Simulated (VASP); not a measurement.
# CmSe2 (P4/nmm) in VASP: relaxation of shape and atoms at fixed volume with PBE+U

Aim: the relaxation of shape and atoms at fixed volume of CmSe2 with PBE+U.

Everything below comes from runs of VASP 6.6.1. Logs are shortened: lines on timing, memory, paths and dates and some standing lists are left out, and cuts for length are marked.

## (1) The cell of the first run

It takes space group P4/nmm (No. 129, tetragonal). The conventional cell has a = 4.164 Å, b = 4.164 Å, c = 8.582 Å, α = 90.00°, β = 90.00°, γ = 90.00°. Within 4.0 Å of Cm (site symmetry 4mm) lie 9 Se at 3.05 to 3.15 Å. Within 4.0 Å of Se (site symmetry 4mm) lie 5 Cm at 3.05 Å and 8 Se at 3.70 to 3.79 Å. Se (site symmetry -4m2) has 8 Se at 2.94 to 3.79 Å and 4 Cm at 3.15 Å within 3.9 Å.

## (2) Relaxation of shape and atoms at fixed volume, PBE+U, collinear spin (24.80 Å³/atom)

Input file INCAR:

```
PREC = Accurate
ENCUT = 500
EDIFF = 1E-7
ISMEAR = 0
SIGMA = 0.05
LREAL = F
LASPH = T
NELM = 200
ALGO = Normal
ISIF = 4
LWAVE = F
LCHARG = F
ISPIN = 2
MAGMOM = 7.5 7.5 -0.04 -0.04 -0.02 -0.02
LORBIT = 11
LMAXMIX = 6
LDAU = T
LDAUTYPE = 2
LDAUL = 3 -1
LDAUU = 2 0
LDAUJ = 0 0
LDAUPRINT = 1
GGA = PE
IBRION = 2
NSW = 60
EDIFFG = -0.01
GGA_COMPAT = F
NELMIN = 4
```

Input file KPOINTS:

```
Automatic mesh
0
Gamma
  4 4 4
```

Input file POSCAR:

```
CmSe2
1.0
    4.1643023577      0.0000000000      0.0000000000
    0.0000000000      4.1643023577      0.0000000000
    0.0000000000      0.0000000000      8.5821659018
Cm Se
2 4
Direct
    0.5000000000      0.0000000000      0.2751055713
    0.0000000000      0.5000000000      0.7248944287
    0.5000000000      0.0000000000      0.6304551328
    0.0000000000      0.5000000000      0.3695448672
    0.0000000000      0.0000000000      0.0000000000
    0.5000000000      0.5000000000      0.0000000000
```

Potentials or basis: VASP PAW PBE potentials, release 64 (Cm, Se).

Started as:

```console
$ cat potpaw_PBE.64/Cm/POTCAR potpaw_PBE.64/Se/POTCAR > POTCAR
$ mpirun -np 1 vasp_std > vasp.out
```

OUTCAR:

```text
PREC = Accurate
   ENCUT = 500
   EDIFF = 1E-7
   ISMEAR = 0
   LREAL = F
   LASPH = T
   NELM = 200
   ISIF = 4
   ISPIN = 2
   LORBIT = 11
   GGA = PE
   IBRION = 2
   NSW = 60
   EDIFFG = -0.01
   NELMIN = 4

 ion  position               nearest neighbor table
   1  0.500  0.000  0.275-   3 3.05   4 3.05   4 3.05   4 3.05   4 3.05   6 3.15   6 3.15   5 3.15
                             5 3.15
   2  0.000  0.500  0.725-   4 3.05   3 3.05   3 3.05   3 3.05   3 3.05   5 3.15   6 3.15   6 3.15
                             5 3.15
   3  0.500  0.000  0.630-   1 3.05   2 3.05   2 3.05   2 3.05   2 3.05
   4  0.000  0.500  0.370-   2 3.05   1 3.05   1 3.05   1 3.05   1 3.05
   5  0.000  0.000  0.000-   1 3.15   2 3.15   2 3.15   1 3.15
   6  0.500  0.500  0.000-   1 3.15   2 3.15   1 3.15   2 3.15

  LATTYP: Found a simple tetragonal cell.
 ALAT       =     4.1643023577
 C/A-ratio  =     2.0608892354

  Lattice vectors:

 A1 = (   4.1643023577,   0.0000000000,   0.0000000000)
 A2 = (   0.0000000000,   4.1643023577,   0.0000000000)
 A3 = (   0.0000000000,   0.0000000000,   8.5821659018)

Analysis of symmetry for initial positions (statically):
=====================================================================
 Subroutine PRICEL returns:
 Original cell was already a primitive cell.

 Routine SETGRP: Setting up the symmetry group for a
 simple tetragonal supercell.

 Subroutine GETGRP returns: Found 16 space group operations
 (whereof  8 operations were pure point group operations)
 out of a pool of 16 trial point group operations.

The static configuration has the point symmetry D_2d.
 The point group associated with its full space group is D_4h.

Analysis of symmetry for dynamics (positions and initial velocities):
=====================================================================
 Subroutine PRICEL returns:
 Original cell was already a primitive cell.

 Routine SETGRP: Setting up the symmetry group for a
 simple tetragonal supercell.
[... 451 lines left out ...]
  o =  0.9867  v =  0.8321  0.0000  0.5547  0.0000 -0.0000  0.0000  0.0000  0.0000  0.0000  0.0000  0.0000  0.0000  0.0000  0.0000      0.0000  0.0000  0.0000  0.0000  0.0000  0.0000  0.0000  0.0000  0.0000  0.0000  0.0000  0.0000  0.0000  0.0000
  o =  0.9867  v =  0.0000  0.0000  0.0000  0.0000  0.5547 -0.0000 -0.8321  0.0000  0.0000  0.0000  0.0000  0.0000  0.0000  0.0000      0.0000  0.0000  0.0000  0.0000  0.0000  0.0000  0.0000  0.0000  0.0000  0.0000  0.0000  0.0000  0.0000  0.0000
  o =  0.9876  v = -0.0000  0.0000 -0.0000 -0.0000 -0.0000  1.0000 -0.0000  0.0000  0.0000  0.0000  0.0000  0.0000  0.0000  0.0000      0.0000  0.0000  0.0000  0.0000  0.0000  0.0000  0.0000  0.0000  0.0000  0.0000  0.0000  0.0000  0.0000  0.0000
  o =  0.9879  v = -0.0000  1.0000  0.0000  0.0000  0.0000 -0.0000  0.0000  0.0000  0.0000  0.0000  0.0000  0.0000  0.0000  0.0000      0.0000  0.0000  0.0000  0.0000  0.0000  0.0000  0.0000  0.0000  0.0000  0.0000  0.0000  0.0000  0.0000  0.0000
  o =  0.9885  v =  0.0000  0.0000 -0.0000 -1.0000  0.0000 -0.0000 -0.0000  0.0000  0.0000  0.0000  0.0000  0.0000  0.0000  0.0000      0.0000  0.0000  0.0000  0.0000  0.0000  0.0000  0.0000  0.0000  0.0000  0.0000  0.0000  0.0000  0.0000  0.0000
  o =  0.9903  v =  0.0000 -0.0000 -0.0000  0.0000  0.8321  0.0000  0.5547  0.0000  0.0000  0.0000  0.0000  0.0000  0.0000  0.0000      0.0000  0.0000  0.0000  0.0000  0.0000  0.0000  0.0000  0.0000  0.0000  0.0000  0.0000  0.0000  0.0000  0.0000
  o =  0.9903  v =  0.5547  0.0000 -0.8321  0.0000 -0.0000 -0.0000 -0.0000  0.0000  0.0000  0.0000  0.0000  0.0000  0.0000  0.0000      0.0000  0.0000  0.0000  0.0000  0.0000  0.0000  0.0000  0.0000  0.0000  0.0000  0.0000  0.0000  0.0000  0.0000

--------------------------------------- Ionic step       10  -------------------------------------------

 number of electron      60.0000002 magnetization      14.0000001

 Free energy of the ion-electron system (eV)
  ---------------------------------------------------
  ext. energy  EPLUGINS =         0.00000000
  ---------------------------------------------------
  free energy    TOTEN  =       -57.68755003 eV

  energy without entropy =      -57.68654026  energy(sigma->0) =      -57.68704514

 E-fermi :   6.7527     XC(G=0): -10.3515

 val. band max:        6.7334552611   @ k =   0.2500   0.0000   0.5000
 cond. band min:       6.7975660326   @ k =   0.0000   0.0000   0.2500
 fundamental gap:      0.0641107715
 Fermi energy:         6.7527029982

 spin component 1

 k-point     1 :       0.0000    0.0000    0.0000
  band No.  band energies     occupation
      1     -45.5922      1.00000
      2     -45.5918      1.00000
      3     -15.4529      1.00000
      4     -15.3618      1.00000
      5     -15.3342      1.00000
      6     -15.3342      1.00000
[... 799 lines left out ...]
     41       9.8565      0.00000
     42       9.8565      0.00000
 Fermi energy:         6.7527029982

 spin component 2

 k-point     1 :       0.0000    0.0000    0.0000
  band No.  band energies     occupation
      1     -41.8175      1.00000
      2     -41.8170      1.00000
      3     -12.8316      1.00000
      4     -12.6462      1.00000
      5     -12.5988      1.00000
      6     -12.5988      1.00000
[... 799 lines left out ...]
     41      10.9857      0.00000
     42      10.9857      0.00000
 [bands above 42 left out]

------------------------ aborting loop because EDIFF is reached ----------------------------------------

  FORCE on cell =-STRESS in cart. coord.  units (eV):
  Direction    XX          YY          ZZ          XY          YZ          ZX
  --------------------------------------------------------------------------------------
  -------------------------------------------------------------------------------------
  Total       -1.5584940     -1.5584940     -1.5590173      0.0000000      0.0000000      0.0000000
  in kB      -16.7777722    -16.7777722    -16.7834055      0.0000000      0.0000000      0.0000000
  external PRESSURE =     -16.7796500 kB  Pullay stress =       0.0000000 kB
[... 21 lines left out ...]
  FREE ENERGIE OF THE ION-ELECTRON SYSTEM (eV)
  ---------------------------------------------------
  free  energy   TOTEN  =       -57.6875500274 eV

  energy  without entropy=      -57.6865402618  energy(sigma->0) =      -57.68704514

 reached required accuracy - stopping structural energy minimisation

 total charge

# of ion       s       p       d       f       tot
--------------------------------------------------
    1        2.137   6.243   0.621   7.020  16.022
    2        2.137   6.243   0.621   7.020  16.022
    3        1.440   2.431   0.015   0.000   3.886
    4        1.440   2.431   0.015   0.000   3.886
    5        1.496   2.230   0.037   0.000   3.763
    6        1.496   2.230   0.037   0.000   3.763
--------------------------------------------------
tot         10.147  21.808   1.347  14.041  47.342

 magnetization (x)

# of ion       s       p       d       f       tot
--------------------------------------------------
    1        0.024  -0.116   0.122   6.787   6.816
    2        0.024  -0.116   0.122   6.787   6.816
    3       -0.003  -0.048   0.003   0.000  -0.048
    4       -0.003  -0.048   0.003   0.000  -0.048
    5        0.001  -0.026   0.001   0.000  -0.024
    6        0.001  -0.026   0.001   0.000  -0.024
--------------------------------------------------
tot          0.044  -0.382   0.253  13.574  13.488
```

CONTCAR:

```text
CmSe2
   1.00000000000000
     4.1587991440928702    0.0000000000000000    0.0000000000000000
     0.0000000000000000    4.1587991440928702    0.0000000000000000
     0.0000000000000000   -0.0000000000000000    8.6048939726752476
  Cm              Se
     2     4
Direct
     0.5000000000000000    1.0000000000000000    0.2745251150456245
     0.0000000000000000    0.5000000000000000    0.7254748849543754
     0.5000000000000000    0.0000000000000000    0.6306592404817626
     0.0000000000000000    0.5000000000000000    0.3693407595182371
     0.0000000000000000    0.0000000000000000    0.0000000000000000
     0.5000000000000000    0.5000000000000000    0.0000000000000000

  0.00000000E+00  0.00000000E+00  0.00000000E+00
  0.00000000E+00  0.00000000E+00  0.00000000E+00
  0.00000000E+00  0.00000000E+00  0.00000000E+00
  0.00000000E+00  0.00000000E+00  0.00000000E+00
  0.00000000E+00  0.00000000E+00  0.00000000E+00
  0.00000000E+00  0.00000000E+00  0.00000000E+00
```

It took 58 min on 1 thread of Intel Xeon 8259CL, shared host; peak memory 0.4 GiB.

What came out:

```yaml
Free_energy: -57.6876 eV
Energy_gained_by_relaxing: 0.1 meV/atom
Ionic_steps: 10
Pressure_after_relaxing: -1.7 GPa
Band_gap_on_the_k_mesh: zero (filled and empty bands overlap)
Net_moment: 14.00 μB per cell
Site_moments: Cm +6.82; Se -0.05, -0.02 (each value once) μB
Valence_electrons_inside_the_program's_atomic_spheres: Cm 16.02; Se 3.89, 3.76 (each value once)
```

Step by step:
| step | energy change (eV) | largest force (eV/Å) | pressure (GPa) | volume (Å³) |
| --- | --- | --- | --- | --- |
| 1 | 0.0000 | 0.0240 | -1.68 | 148.83 |
| 2 | -0.0005 | 0.0237 | -1.68 | 148.83 |
| 3 | -0.0005 | 0.0231 | -1.68 | 148.83 |
| 4 | -0.0005 | 0.0226 | -1.68 | 148.83 |
| 5 | -0.0005 | 0.0227 | -1.68 | 148.83 |
| 6 | -0.0005 | 0.0228 | -1.68 | 148.83 |
| 7 | -0.0005 | 0.0228 | -1.68 | 148.83 |
| 8 | -0.0005 | 0.0228 | -1.68 | 148.83 |
| 9 | -0.0006 | 0.0127 | -1.68 | 148.83 |
| 10 | -0.0006 | 0.0008 | -1.68 | 148.83 |

Final structure:
```
CELL_PARAMETERS angstrom
4.15880 0.00000 0.00000
0.00000 4.15880 0.00000
0.00000 0.00000 8.60489
ATOMIC_POSITIONS crystal
Cm 0.50000 0.00000 0.27453
Cm 0.00000 0.50000 0.72547
Se 0.50000 0.00000 0.63066
Se 0.00000 0.50000 0.36934
Se 0.00000 0.00000 0.00000
Se 0.50000 0.50000 0.00000
```

Eigenvalues of the final occupation matrices:
```
    site  spin  trace                         eigenvalues
site 1 f     1   6.92  0.99 0.99 0.99 0.99 0.99 0.99 0.99
site 1 f     2   0.12  0.01 0.01 0.01 0.01 0.02 0.03 0.03
site 2 f     1   6.92  0.99 0.99 0.99 0.99 0.99 0.99 0.99
site 2 f     2   0.12  0.01 0.01 0.01 0.01 0.02 0.03 0.03
```

Caveat: the k points lie up to 0.38 Å⁻¹ apart in the final cell, too coarse for converged energies and pressures of a metal; the magnetic or orbital state may not be the lowest; spin-orbit coupling is left out, which moves the levels of the heavy elements.

The gap in the log of VASP goes by the Fermi energy; the results here count the filled bands.